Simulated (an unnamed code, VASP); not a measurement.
**One calculation of H2S, two programs**

File INCAR:

```
PREC     = Accurate       # precision mode
ENCUT    = 400            # plane-wave cutoff, eV
EDIFF    = 1E-6           # SCF threshold, eV
ISMEAR   = 0              # smearing method
SIGMA    = 0.005          # smearing width, eV
LREAL    = False          # projectors in reciprocal space
LASPH    = True           # aspherical terms in the spheres
NELM     = 120            # most SCF steps
ALGO     = Normal         # electronic algorithm
ISIF     = 2              # what is computed and relaxed
LWAVE    = False          # write WAVECAR
LCHARG   = False          # write CHGCAR
GGA      = PS             # functional
NBANDS   = 11             # bands
GGA_COMPAT= False        
NELMDL   = -8
```

The input KPOINTS:

```
regular mesh
0
Gamma
  1 1 1
```

Contents of POSCAR:

```
H2S
1.0
   12.3255669104      0.0000000000      0.0000000000
    0.0000000000     12.8255669104      0.0000000000
    0.0000000000      0.0000000000     13.3255669104
S H
1 2
Direct
    0.5294691500      0.5110600700      0.4594833100
    0.5162436300      0.4312875900      0.5244762600
    0.4663476000      0.5742980600      0.5158113300
```

Input for the unnamed code:

```yaml
crystal:
  lattice:
    - [12.3255669104, 0.0, 0.0]
    - [0.0, 12.8255669104, 0.0]
    - [0.0, 0.0, 13.3255669104]
  atoms:
    - { symbol: S, position: [0.52946915, 0.51106007, 0.45948331] }
    - { symbol: H, position: [0.51624363, 0.43128759, 0.52447626] }
    - { symbol: H, position: [0.4663476, 0.57429806, 0.51581133] }
hamiltonian:
  xc: pbesol
kpoints:
  mp_grid: { grid: [1, 1, 1] }
scf:
  occupations: { method: gaussian, width: 0.005 }
  max_iter: 140
  lower_state_search: "off"
output:
  forces: true
```

Alike in both runs: task single point; functional PBEsol; k mesh 1 × 1 × 1; occupations gaussian, width 0.005 eV; no spin polarisation.

|  | VASP | unnamed code |
| --- | --- | --- |
| version | VASP 6.6.1 | unnamed code |
| potentials or method | VASP PAW PBE potentials, release 64 (S, H) | scalar-relativistic, plane waves, PAW |
| plane-wave cutoff (eV) | 400 | 420 |
| valence electrons in the cell | 8 | 8 |

The unnamed code gave:

| Property | Result |
| --- | --- |
| rms of the force components (eV/Å) | 0.051 |

Q: What did VASP give for the same quantities?

A: rms of the force components (eV/Å): 0.028.

VASP's potentials were made for PBE, not for PBEsol. Atom by atom the forces differ by 0.023 eV/Å (rms over components). With one functional, cell and mesh, what is left measures potentials, basis and numerics.

Run times:

|  | unnamed code | VASP |
| --- | --- | --- |
| wall time | 3.2 s | not given |
| run on | 2 threads | 1 core |
| processor | AMD EPYC 7R13 (Zen 3) | AMD EPYC 7R43 (Zen 3) |
| GPUs | 1 NVIDIA H100 GPU | none |
| launch command | not recorded | `mpirun -np 1 vasp_gam > vasp.out` |

Each time is that of a single run on a shared host, so it is rough. A time includes anything else that the run computed. The unnamed code was a development build. These times show the scale of the cost.
